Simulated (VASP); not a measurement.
# Si3Ge (P-4m2) in VASP: a series of runs

Aim: see how the results for Si3Ge move with the level of theory and the settings. Levels: PBEsol, r2SCAN, HSE06. Tasks: single point.

Everything below comes from runs of VASP 6.6.1. Logs are shortened: lines on timing, memory, paths and dates and some standing lists are left out, and cuts for length are marked.

### Step 1. The cell of the first run

The structure is tetragonal, space group P-4m2 (No. 115). Conventional cell: a = 3.888 Å, b = 3.888 Å, c = 5.484 Å, α = 90.00°, β = 90.00°, γ = 90.00°. Within 3.1 Å of Si (site symmetry 2mm) lie 2 Si at 2.36 Å and 2 Ge at 2.39 Å. Si (site symmetry -4m2) has 4 Si at 2.36 Å within 3.1 Å. Ge (site symmetry -4m2) has 4 Si at 2.39 Å within 3.2 Å.

### Step 2. Single point, PBEsol

File INCAR:

```
ALGO = Normal ; EDIFF = 1E-7
ENCUT = 520 ; GGA = PS
ISIF = 2 ; ISMEAR = 0
LASPH = True ; LCHARG = True
LELF = True ; LREAL = False
LVHAR = True ; LWAVE = False
NBANDS = 21 ; NELM = 100
PREC = Accurate ; SIGMA = 0.01
```

File KPOINTS:

```
k-points
0
Gamma
  4 4 4
```

File POSCAR:

```
Si3Ge
1.0
    3.8880966177      0.0000000000      0.0000000000
    0.0000000000      3.8880966177      0.0000000000
    0.0000000000      0.0000000000      5.4836775972
Si Ge
3 1
Direct
    0.5000000000      0.0000000000      0.7548774920
    0.5000000000      0.5000000000      0.0000000000
    0.0000000000      0.5000000000      0.2451225080
    0.0000000000      0.0000000000      0.5000000000
```

Potentials or basis: VASP PAW PBE potentials, release 64 (Si, Ge_d).

Launch:

```bash
$ cat potpaw_PBE.64/Si/POTCAR potpaw_PBE.64/Ge_d/POTCAR > POTCAR
$ mpirun -np 1 vasp_std > vasp.out
```

OUTCAR:

```text
EDIFF = 1E-7
   ENCUT = 520
   GGA = PS
   ISIF = 2
   ISMEAR = 0
   LASPH = True
   LREAL = False
   NELM = 100
   PREC = Accurate

 ion  position               nearest neighbor table
   1  0.500  0.000  0.755-   2 2.36   2 2.36   4 2.39   4 2.39
   2  0.500  0.500  0.000-   1 2.36   3 2.36   1 2.36   3 2.36
   3  0.000  0.500  0.245-   2 2.36   2 2.36   4 2.39   4 2.39
   4  0.000  0.000  0.500-   1 2.39   3 2.39   3 2.39   1 2.39

  LATTYP: Found a simple tetragonal cell.
 ALAT       =     3.8880966177
 C/A-ratio  =     1.4103758565

  Lattice vectors:

 A1 = (   3.8880966177,   0.0000000000,   0.0000000000)
 A2 = (   0.0000000000,   3.8880966177,   0.0000000000)
 A3 = (   0.0000000000,   0.0000000000,   5.4836775972)

Analysis of symmetry for initial positions (statically):
=====================================================================
 Subroutine PRICEL returns:
 Original cell was already a primitive cell.

 Routine SETGRP: Setting up the symmetry group for a
 simple tetragonal supercell.

 Subroutine GETGRP returns: Found  8 space group operations
 (whereof  8 operations were pure point group operations)
 out of a pool of 16 trial point group operations.

The static configuration has the point symmetry D_2d.

Analysis of symmetry for dynamics (positions and initial velocities):
=====================================================================
 Subroutine PRICEL returns:
 Original cell was already a primitive cell.

 Routine SETGRP: Setting up the symmetry group for a
 simple tetragonal supercell.

 Subroutine GETGRP returns: Found  8 space group operations
 (whereof  8 operations were pure point group operations)
 out of a pool of 16 trial point group operations.

The dynamic configuration has the point symmetry D_2d.

 Subroutine INISYM returns: Found  8 space group operations
 (whereof  8 operations are pure point group operations),
 and found     1 'primitive' translations

----------------------------------------------------------------------------------------

                                     Primitive cell

[... 79 lines left out ...]
   ISTART =      0    job   : 0-new  1-cont  2-samecut
   ICHARG =      2    charge: 1-file 2-atom 10-const
   ISPIN  =      1    spin polarized calculation?
   LNONCOLLINEAR =      F non collinear calculations
   LSORBIT =      F    spin-orbit coupling
   LASPH  =      T    aspherical Exc in radial PAW
   ENCUT  =  520.0 eV  38.22 Ry    6.18 a.u.   7.23  7.23 10.20*2*pi/ulx,y,z
   NELM   =    100;   NELMIN=  2; NELMDL= -5     # of ELM steps
   EDIFF  = 0.1E-06   stopping-criterion for ELM
   LREAL  =      F    real-space projection
   EDIFFG = 0.1E-05   stopping-criterion for IOM
   NSW    =      0    number of steps for IOM
   IBRION =     -1    ionic relax: 0-MD 1-quasi-New 2-CG
   NFREE  =      0    steps in history (QN), initial steepest desc. (CG)
   ISIF   =      2    stress and relaxation
   ISYM   =      2    0-nonsym 1-usesym 2-fastsym
   POTIM  = 0.5000    time-step for ionic-motion
   TEBEG  =    0.0;   TEEND  =   0.0 temperature during run
   PSTRESS=    0.0 pullay stress
   NELECT =      26.0000    total number of electrons
   NUPDOWN=      -1.0000    fix difference up-down
   EMIN   =  10.00;   EMAX   =-10.00  energy-range for DOS
   EFERMI =   0.00;   METHOD = LEGACY
   ISMEAR =     0;   SIGMA  =   0.01  broadening in eV -4-tet -1-fermi 0-gaus
   EFERMI_NEDOS =   21; number of points for ismear=-14 and -15
   IALGO  =     38    algorithm
   IMIX   =      4    mixing-type and parameters
     AMIX     =   0.40;   BMIX     =  1.00
     AMIX_MAG =   1.60;   BMIX_MAG =  1.00
  volume/ion in A,a.u.               =      20.72       139.86
  Fermi-wavevector in a.u.,A,eV,Ry     =   1.112288  2.101920 16.832920  1.237185
  Thomas-Fermi vector in A             =   2.248861
   LORBIT       =      0    0 simple, 1 ext, 2 COOP (PROOUT), +10 PAW based schemes
   GGA     = PS    functional components
   LHFCALC =     F    Hartree Fock is set to
   AEXX    =    0.0000 exact exchange contribution
   IVDW    =     0    specifies the selected vdW correction
   LEPSILON=     F    determine dielectric tensor
   LRPA    =     F    only Hartree local field effects (RPA)
 non-spin polarized calculation
 Gauss-broadening in eV      SIGMA  =   0.01
  energy-cutoff  :      520.00
  volume of cell :       82.90
 maximum number of plane-waves:      2248
 NGX is ok and might be reduce to    30
   NGX = 15   NGY = 15   NGZ = 21

 number of electron      26.0000021 magnetization

 Free energy of the ion-electron system (eV)
  ---------------------------------------------------
  ext. energy  EPLUGINS =         0.00000000
  ---------------------------------------------------
  free energy    TOTEN  =       -21.99790024 eV

  energy without entropy =      -21.99790024  energy(sigma->0) =      -21.99790024

 E-fermi :   5.5716     XC(G=0):  -9.6975

 val. band max:        5.5283664444   @ k =   0.0000   0.0000   0.0000
 cond. band min:       5.7893306717   @ k =   0.5000   0.5000   0.0000
 fundamental gap:      0.2609642273
 Fermi energy:         5.5715838770

 k-point     1 :       0.0000    0.0000    0.0000
  band No.  band energies     occupation
      1     -18.6529      2.00000
      2     -18.6486      2.00000
      3     -18.6486      2.00000
      4     -18.6299      2.00000
      5     -18.6164      2.00000
      6      -6.6787      2.00000
[... 421 lines left out ...]
     20      10.5361      0.00000
     21      10.5361      0.00000

------------------------ aborting loop because EDIFF is reached ----------------------------------------

  FORCE on cell =-STRESS in cart. coord.  units (eV):
  Direction    XX          YY          ZZ          XY          YZ          ZX
  --------------------------------------------------------------------------------------
  -------------------------------------------------------------------------------------
  Total        0.1169317      0.1169317     -0.5622865      0.0000000      0.0000000      0.0000000
  in kB        2.2599404      2.2599404    -10.8673136      0.0000000      0.0000000      0.0000000
  external PRESSURE =      -2.1158109 kB  Pullay stress =       0.0000000 kB

 VOLUME and BASIS-vectors are now :
 -----------------------------------------------------------------------------
  energy-cutoff  :      520.00
  volume of cell :       82.90
      direct lattice vectors                 reciprocal lattice vectors
     3.888096618  0.000000000  0.000000000     0.257195255  0.000000000  0.000000000
     0.000000000  3.888096618  0.000000000     0.000000000  0.257195255  0.000000000
     0.000000000  0.000000000  5.483677597     0.000000000  0.000000000  0.182359371

 POSITION                                       TOTAL-FORCE (eV/Angst)
 -----------------------------------------------------------------------------------
      1.94405      0.00000      4.13950        -0.000000      0.000000      0.029387
      1.94405      1.94405      0.00000         0.000000     -0.000000      0.000000
      0.00000      1.94405      1.34417         0.000000      0.000000     -0.029387
      0.00000      0.00000      2.74184         0.000000      0.000000      0.000000
 -----------------------------------------------------------------------------------
    total drift:                                0.000000      0.000000      0.000000

  FREE ENERGIE OF THE ION-ELECTRON SYSTEM (eV)
  ---------------------------------------------------
  free  energy   TOTEN  =       -21.9979002377 eV

  energy  without entropy=      -21.9979002377  energy(sigma->0) =      -21.99790024
```

stdout:

```text
POSCAR found type information on POSCAR SiGe
 POSCAR found :  2 types and       4 ions
 scaLAPACK will be used
 -----------------------------------------------------------------------------
|                                                                             |
|                                                                             |
|     You enforced a specific xc type in the INCAR file but a different       |
|     I HOPE YOU KNOW WHAT YOU ARE DOING!                                     |
|                                                                             |
 -----------------------------------------------------------------------------

 LDA part: xc-table for (Slater+PW92), standard interpolation
 POSCAR, INCAR and KPOINTS ok, starting setup
 FFT: planning ... GRIDC
 FFT: planning ... GRID_SOFT
 FFT: planning ... GRID
 WAVECAR not read
 entering main loop
```

Run time: 30 s. Hardware: 1 thread of Intel Xeon 8259CL, shared host; peak memory 0.19 GiB.

Results:

```
Free energy            : -21.9979 eV
Pressure               : -0.2 GPa
Largest force          : 0.029 eV/Å
Band gap on the k mesh : 0.26 eV, indirect (least direct gap 0.51 eV)
```

Forces in eV/Å, atoms in the order of the input:
```
Si   0.000  0.000  0.029
Si   0.000  0.000  0.000
Si   0.000  0.000 -0.029
Ge   0.000  0.000  0.000
```

Caveat: the PAW data sets were made with another functional, which shifts forces and pressure a little.

### Step 3. Single point, r2SCAN

POSCAR is that of step 2.

File INCAR.step1:

```
SYSTEM = Si3Ge
PREC = Accurate ; ENCUT = 520
ISMEAR = 0 ; SIGMA = 0.01
LREAL = .False. ; LASPH = .True.
NELM = 80 ; NBANDS = 21
GGA = PE ; ALGO = Normal
EDIFF = 1E-4 ; LWAVE = .True.
LCHARG = .False.
```

File INCAR.step2:

```
SYSTEM = Si3Ge
PREC = Accurate ; ENCUT = 520
EDIFF = 1E-6 ; ISMEAR = 0
SIGMA = 0.01 ; LREAL = .False.
LASPH = .True. ; NELM = 80
ALGO = Normal ; ISIF = 2
LWAVE = .False. ; LCHARG = .True.
METAGGA = R2SCAN ; LMIXTAU = .True.
LELF = .True. ; LVHAR = .True.
NBANDS = 21 ; ISTART = 1
```

File KPOINTS:

```
regular mesh
0
Gamma
  4 4 4
  0 0 0
```

Potentials or basis: VASP PAW PBE potentials, release 64 (Si, Ge_d).

Launch:

```bash
$ cat potpaw_PBE.64/Si/POTCAR potpaw_PBE.64/Ge_d/POTCAR > POTCAR
$ cp INCAR.step1 INCAR
$ mpirun -np 1 vasp_std > vasp.out
$ cp INCAR.step2 INCAR
$ mpirun -np 1 vasp_std > vasp.out
```

It took 2.4 min on 1 thread of Intel Xeon 8259CL, shared host; peak memory 0.2 GiB.

Results (log left out):

| Property | Result |
| --- | --- |
| Free energy | -40.0318 eV |
| Pressure | 0.0 GPa |
| Largest force | 0.031 eV/Å |
| Band gap on the k mesh | 0.57 eV, indirect (least direct gap 0.85 eV) |

Forces on the atoms (eV/Å):
```
Si   0.000  0.000  0.031
Si   0.000  0.000  0.000
Si   0.000  0.000 -0.031
Ge   0.000  0.000  0.000
```

Stress tensor (GPa, compression positive):
```
 0.37  0.00  0.00
 0.00  0.37  0.00
 0.00  0.00 -0.73
```

Levels at points of the mesh, in eV from the valence-band top:
```
           k point  band 11  band 12  band 13  band 14  band 15  band 16
(0.00, 0.00, 0.00)    -0.02     0.00     0.00     0.85     1.02     2.73
(0.50, 0.00, 0.00)    -3.89    -1.61    -1.34     2.45     2.83     4.97
(0.50, 0.50, 0.00)    -3.06    -3.06    -3.00     0.57     1.03     1.03
(0.00, 0.00, 0.50)    -2.17    -1.92    -1.92     1.11     1.44     3.41
(0.50, 0.00, 0.50)    -1.34    -1.29    -1.18     1.28     1.75     3.47
(0.50, 0.50, 0.50)    -4.05    -4.05    -3.97     4.52     4.72     4.72
```

Caveat: the PAW data sets were made with another functional, which shifts forces and pressure a little.

### Step 4. Single point, HSE06

POSCAR is that of step 3.

File INCAR.step1:

```
SYSTEM = Si3Ge
ALGO = Normal
EDIFF = 1E-5
ENCUT = 520
GGA = PE
ISIF = 2
ISMEAR = 0
LASPH = .TRUE.
LCHARG = .FALSE.
LREAL = .FALSE.
LWAVE = .TRUE.
NBANDS = 21
NELM = 80
PREC = Accurate
SIGMA = 0.01
```

File INCAR.step2:

```
SYSTEM = Si3Ge
ALGO = Normal
EDIFF = 1E-6
ENCUT = 520
GGA = PE
HFSCREEN = 0.2079
ISIF = 2
ISMEAR = 0
ISTART = 1
LASPH = .TRUE.
LCHARG = .FALSE.
LHFCALC = .TRUE.
LREAL = .FALSE.
LWAVE = .FALSE.
NBANDS = 21
NELM = 80
PREC = Accurate
PRECFOCK = Normal
SIGMA = 0.01
```

File KPOINTS:

```
k-points
0
G
  4 4 2
  0 0 0
```

Launch:

```bash
$ cat potpaw_PBE.64/Si/POTCAR potpaw_PBE.64/Ge_d/POTCAR > POTCAR
$ cp INCAR.step1 INCAR
$ mpirun -np 1 vasp_std > vasp.out
$ cp INCAR.step2 INCAR
$ mpirun -np 1 vasp_std > vasp.out
```

Run time: 21 min. Hardware: 1 thread of Intel Xeon 8259CL, shared host; peak memory 0.31 GiB.

The run converged. Its results:

```
Free energy            : -23.9965 eV
Pressure               : -0.1 GPa
Largest force          : 0.051 eV/Å
Band gap on the k mesh : 0.96 eV, indirect (least direct gap 1.23 eV)
```

Forces on the atoms (eV/Å):
```
Si   0.000  0.000  0.051
Si   0.000  0.000  0.000
Si   0.000  0.000 -0.051
Ge   0.000  0.000  0.000
```

Stress tensor (GPa, compression positive):
```
 0.40  0.00  0.00
 0.00  0.40  0.00
 0.00  0.00 -0.97
```

Levels at points of the mesh, in eV from the valence-band top:
```
           k point  band 11  band 12  band 13  band 14  band 15  band 16
(0.00, 0.00, 0.00)    -0.02    -0.02     0.00     1.23     1.38     3.29
(0.50, 0.00, 0.00)    -4.05    -1.68    -1.37     2.90     3.28     5.58
(0.50, 0.50, 0.00)    -3.17    -3.17    -3.10     0.96     1.39     1.39
(0.00, 0.00, 0.50)    -2.26    -1.97    -1.97     1.53     1.84     3.85
(0.50, 0.00, 0.50)    -1.37    -1.32    -1.21     1.68     2.10     4.02
(0.50, 0.50, 0.50)    -4.21    -4.20    -4.15     4.99     5.17     5.17
```

Caveat: the k points lie up to 0.57 Å⁻¹ apart; the PAW data sets were made with another functional, which shifts forces and pressure a little. A k mesh can miss the band edges.

### Step 5. The runs side by side

| level | k mesh | grid for exact exchange (PRECFOCK) | screening parameter | gap on the mesh (eV) | pressure (GPa) | largest force (eV/Å) |
| --- | --- | --- | --- | --- | --- | --- |
| PBEsol | 4 × 4 × 4 | - | - | 0.26 | -0.2 | 0.03 |
| r2SCAN | 4 × 4 × 4 | - | - | 0.57 | 0.0 | 0.03 |
| HSE06 | 4 × 4 × 2 | Normal | 0.2079 1/Å | 0.96 | -0.1 | 0.05 |

Alike in all rows: task single point; potentials or basis VASP PAW PBE potentials, release 64 (Si, Ge_d); no spin polarisation; cell as given; cutoff (eV) 520; smearing gaussian 0.01 eV.

Caveats: some runs use coarse meshes; the PAW data sets were made with another functional, which shifts forces and pressure a little.

Total energies depend on the potentials used, so only differences within one code and one set of settings carry meaning.
